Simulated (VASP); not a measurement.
# La2FeCo2C (Immm) in VASP: single point with PBE

Aim: the single point of La2FeCo2C with PBE.

Everything below comes from runs of VASP 6.6.1. Logs are shortened: lines on timing, memory, paths and dates and some standing lists are left out, and cuts for length are marked.

### 1 The cell of the first run

Symmetry: Immm, No. 71, orthorhombic system. The conventional cell has a = 4.075 Å, b = 5.948 Å, c = 8.946 Å, α = 90.00°, β = 90.00°, γ = 90.00°. La (site symmetry mm2) has 2 C at 2.67 Å and 6 Co at 3.00 to 3.20 Å and 4 Fe at 3.42 to 3.44 Å and 1 La at 3.46 Å within 3.5 Å. Co (site symmetry m2m) has 1 C at 1.76 Å and 2 Fe at 2.37 Å and 1 Co at 2.42 Å within 2.5 Å. Within 3.1 Å of Fe (site symmetry mmm) lie 4 Co at 2.37 Å. Within 2.3 Å of C (site symmetry mmm) lie 2 Co at 1.76 Å.

### 2 Single point, PBE

File INCAR:

```
PREC = Accurate
ENCUT = 600
EDIFF = 1E-6
ISMEAR = 0
SIGMA = 0.0121
LREAL = False
LASPH = True
NELM = 200
ALGO = Normal
ISIF = 2
LWAVE = False
LCHARG = False
GGA = PE
NBANDS = 47
GGA_COMPAT = False
LMAXMIX = 6
```

File KPOINTS:

```
Automatic mesh
0
Gamma
  5 5 5
```

File POSCAR:

```
La2FeCo2C
1.0
   -2.0373046845      2.9738106578      4.4727542873
    4.0746093690      0.0000000000      0.0000000000
    2.0373046845      2.9738106578     -4.4727542873
La Co Fe C
2 2 1 1
Direct
    0.3065386189      0.8065386189      0.6934613811
    0.6934613811      0.1934613811      0.3065386189
    0.7964673145      0.5000000000      0.7964673145
    0.2035326855      0.5000000000      0.2035326855
    0.0000000000      0.0000000000      0.0000000000
    0.5000000000      0.5000000000      0.5000000000
```

Potentials or basis: VASP PAW PBE potentials, release 64 (La, Co_sv, Fe_sv, C).

The run is started by

```
cat potpaw_PBE.64/La/POTCAR potpaw_PBE.64/Co_sv/POTCAR potpaw_PBE.64/Fe_sv/POTCAR potpaw_PBE.64/C/POTCAR > POTCAR
mpirun -np 1 vasp_std > vasp.out
```

OUTCAR:

```text
PREC = Accurate
   ENCUT = 600
   EDIFF = 1E-6
   ISMEAR = 0
   LREAL = False
   LASPH = True
   NELM = 200
   ISIF = 2
   GGA = PE

 ion  position               nearest neighbor table
   1  0.307  0.807  0.693-   6 2.67   6 2.67   4 3.00   3 3.00   2 3.46
   2  0.693  0.193  0.307-   6 2.67   6 2.67   3 3.00   4 3.00   1 3.46
   3  0.796  0.500  0.796-   6 1.76   5 2.37   5 2.37   4 2.42   1 3.00   2 3.00
   4  0.204  0.500  0.204-   6 1.76   5 2.37   5 2.37   3 2.42   1 3.00   2 3.00
   5  0.000  0.000  0.000-   4 2.37   3 2.37   3 2.37   4 2.37
   6  0.500  0.500  0.500-   3 1.76   4 1.76   1 2.67   2 2.67   2 2.67   1 2.67

  LATTYP: Found a body centered orthorhombic cell.
 ALAT       =     4.0746093690
 B/A-ratio  =     1.4596788985
 C/A-ratio  =     2.1954272826

  Lattice vectors:

 A1 = (  -2.0373046845,   2.9738106578,   4.4727542873)
 A2 = (   2.0373046845,  -2.9738106578,   4.4727542873)
 A3 = (   2.0373046845,   2.9738106578,  -4.4727542873)

Analysis of symmetry for initial positions (statically):
=====================================================================
 Subroutine PRICEL returns:
 Original cell was already a primitive cell.

 Routine SETGRP: Setting up the symmetry group for a
 body centered orthorhombic supercell.

 Subroutine GETGRP returns: Found  8 space group operations
 (whereof  8 operations were pure point group operations)
 out of a pool of  8 trial point group operations.

The static configuration has the point symmetry D_2h.

Analysis of symmetry for dynamics (positions and initial velocities):
=====================================================================
 Subroutine PRICEL returns:
 Original cell was already a primitive cell.

 Routine SETGRP: Setting up the symmetry group for a
 body centered orthorhombic supercell.

 Subroutine GETGRP returns: Found  8 space group operations
 (whereof  8 operations were pure point group operations)
 out of a pool of  8 trial point group operations.

The dynamic configuration has the point symmetry D_2h.

 Subroutine INISYM returns: Found  8 space group operations
 (whereof  8 operations are pure point group operations),
 and found     1 'primitive' translations

----------------------------------------------------------------------------------------

                                     Primitive cell

  volume of cell :     108.3938

  direct lattice vectors                    reciprocal lattice vectors
    -2.037304685  2.973810658  4.472754287     0.000000000  0.168134443  0.111787943
[... 99 lines left out ...]
   NFREE  =      0    steps in history (QN), initial steepest desc. (CG)
   ISIF   =      2    stress and relaxation
   ISYM   =      2    0-nonsym 1-usesym 2-fastsym
   POTIM  = 0.5000    time-step for ionic-motion
   TEBEG  =    0.0;   TEEND  =   0.0 temperature during run
   PSTRESS=    0.0 pullay stress
   NELECT =      76.0000    total number of electrons
   NUPDOWN=      -1.0000    fix difference up-down
   EMIN   =  10.00;   EMAX   =-10.00  energy-range for DOS
   EFERMI =   0.00;   METHOD = LEGACY
   ISMEAR =     0;   SIGMA  =   0.01  broadening in eV -4-tet -1-fermi 0-gaus
   EFERMI_NEDOS =   21; number of points for ismear=-14 and -15
   IALGO  =     38    algorithm
   IMIX   =      4    mixing-type and parameters
     AMIX     =   0.40;   BMIX     =  1.00
     AMIX_MAG =   1.60;   BMIX_MAG =  1.00
  volume/ion in A,a.u.               =      18.07       121.91
  Fermi-wavevector in a.u.,A,eV,Ry     =   1.454380  2.748380 28.779335  2.115221
  Thomas-Fermi vector in A             =   2.571537
   LORBIT       =      0    0 simple, 1 ext, 2 COOP (PROOUT), +10 PAW based schemes
   GGA     = PE    functional components
   LHFCALC =     F    Hartree Fock is set to
   AEXX    =    0.0000 exact exchange contribution
   IVDW    =     0    specifies the selected vdW correction
   LEPSILON=     F    determine dielectric tensor
   LRPA    =     F    only Hartree local field effects (RPA)
 non-spin polarized calculation
 Gauss-broadening in eV      SIGMA  =   0.01
  energy-cutoff  :      600.00
  volume of cell :      108.39
 maximum number of plane-waves:      3634
 NGX is ok and might be reduce to    48
   NGX = 23   NGY = 17   NGZ = 23

 number of electron      76.0000034 magnetization

 Free energy of the ion-electron system (eV)
  ---------------------------------------------------
  ext. energy  EPLUGINS =         0.00000000
  ---------------------------------------------------
  free energy    TOTEN  =       -41.78075191 eV

  energy without entropy =      -41.78053240  energy(sigma->0) =      -41.78064215

 E-fermi :   9.3967     XC(G=0): -11.2371

 val. band max:        9.3910159772   @ k =  -0.2000   0.2000   0.0000
 cond. band min:       9.4150898443   @ k =  -0.4000   0.4000   0.0000
 fundamental gap:      0.0240738672
 Fermi energy:         9.3966987780

 k-point     1 :       0.0000    0.0000    0.0000
  band No.  band energies     occupation
      1     -85.6248      2.00000
      2     -85.6117      2.00000
      3     -77.1983      2.00000
      4     -49.2802      2.00000
      5     -49.1677      2.00000
      6     -48.7824      2.00000
[... 1189 lines left out ...]
     46      11.5851      0.00000
     47      11.6358      0.00000

 [... further k-points ...]

------------------------ aborting loop because EDIFF is reached ----------------------------------------

  FORCE on cell =-STRESS in cart. coord.  units (eV):
  Direction    XX          YY          ZZ          XY          YZ          ZX
  --------------------------------------------------------------------------------------
  -------------------------------------------------------------------------------------
  Total       -0.8247654     -0.7459069     -0.7915914     -0.0000000      0.0000000      0.0000000
  in kB      -12.1909257    -11.0253116    -11.7005786     -0.0000000      0.0000000      0.0000000
  external PRESSURE =     -11.6389386 kB  Pullay stress =       0.0000000 kB

 VOLUME and BASIS-vectors are now :
 -----------------------------------------------------------------------------
  energy-cutoff  :      600.00
  volume of cell :      108.39
      direct lattice vectors                 reciprocal lattice vectors
    -2.037304685  2.973810658  4.472754287     0.000000000  0.168134443  0.111787943
     4.074609369  0.000000000  0.000000000     0.245422299  0.000000000  0.111787943
     2.037304685  2.973810658 -4.472754287     0.000000000  0.168134443 -0.111787943

 POSITION                                       TOTAL-FORCE (eV/Angst)
 -----------------------------------------------------------------------------------
      4.07461      2.97381     -1.73061        -0.000000     -0.000000     -0.001633
     -0.00000      2.97381      1.73061         0.000000     -0.000000      0.001633
      2.03730      4.73709      0.00000        -0.000000      0.024695      0.000000
      2.03730      1.21054      0.00000        -0.000000     -0.024695      0.000000
      0.00000      0.00000      0.00000        -0.000000      0.000000      0.000000
      2.03730      2.97381      0.00000         0.000000     -0.000000     -0.000000
 -----------------------------------------------------------------------------------
    total drift:                               -0.000000     -0.000000      0.000000

  FREE ENERGIE OF THE ION-ELECTRON SYSTEM (eV)
  ---------------------------------------------------
  free  energy   TOTEN  =       -41.7807519064 eV

  energy  without entropy=      -41.7805323976  energy(sigma->0) =      -41.78064215
```

It took 6.4 min on 1 thread of Intel Xeon Platinum 8259CL at 2.50GHz (Skylake/Cascade Lake), shared host; peak memory 0.4 GiB.

Results:

```
Free energy            : -41.7808 eV
Pressure               : -1.2 GPa
Largest force          : 0.025 eV/Å
Band gap on the k mesh : zero (bands 38 and 39 overlap by 0.30 eV)
```

Forces on the atoms (eV/Å):
```
La   0.000  0.000 -0.002
La   0.000  0.000  0.002
Co   0.000  0.025  0.000
Co   0.000 -0.025  0.000
Fe   0.000  0.000  0.000
C    0.000  0.000  0.000
```

Caveat: spin-orbit coupling is left out, which moves the levels of the heavy elements; the run has no spin polarisation.

The gap in the log of VASP goes by the Fermi energy; the results here count the filled bands.